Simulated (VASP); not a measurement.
Write the native input for VASP 6.6.1 that does the following.

- Task: single point
- Functional: PBE
- Potentials or basis: VASP PAW PBE potentials, release 64 (Zn, S)
- Cutoff: 500 eV
- k mesh: 8 × 8 × 4
- Occupations: gaussian, width 0.05 eV
- Spin: no spin polarisation
- Dipole correction: no
- Further INCAR settings: ALGO = Normal; EDIFF = 1e-06; NBANDS = 26

The structure of ZnS lies in POSCAR:

```
ZnS
1.0
    3.8068506044      0.0000000000      0.0000000000
   -1.9034253022      3.2968293318      0.0000000000
    0.0000000000      0.0000000000      6.2475893789
Zn S
2 2
Direct
    0.3333333333      0.6666666667      0.0054009070
    0.6666666667      0.3333333333      0.5054009070
    0.3333333333      0.6666666667      0.3795990930
    0.6666666667      0.3333333333      0.8795990930
```

These files were run (other wordings do the same):

INCAR

```
ALGO = Normal
EDIFF = 1E-6
ENCUT = 500
GGA = PE
GGA_COMPAT = False
ISIF = 2
ISMEAR = 0
LASPH = True
LCHARG = False
LREAL = False
LWAVE = False
NBANDS = 26
NELM = 120
PREC = Accurate
SIGMA = 0.05
```

KPOINTS

```
k-points
0
Gamma
  8 8 4
```

Potentials or basis: VASP PAW PBE potentials, release 64 (Zn, S).

Run with:

```bash
$ cat potpaw_PBE.64/Zn/POTCAR potpaw_PBE.64/S/POTCAR > POTCAR
$ mpirun -np 1 vasp_std > vasp.out
```

It gave:

```yaml
Pressure: 2.3 GPa
Band_gap_on_the_k_mesh: 2.21 eV
```

Run time: 88 s on 1 thread of Intel Xeon 8259CL, with other jobs on the host, peak memory 0.21 GiB.
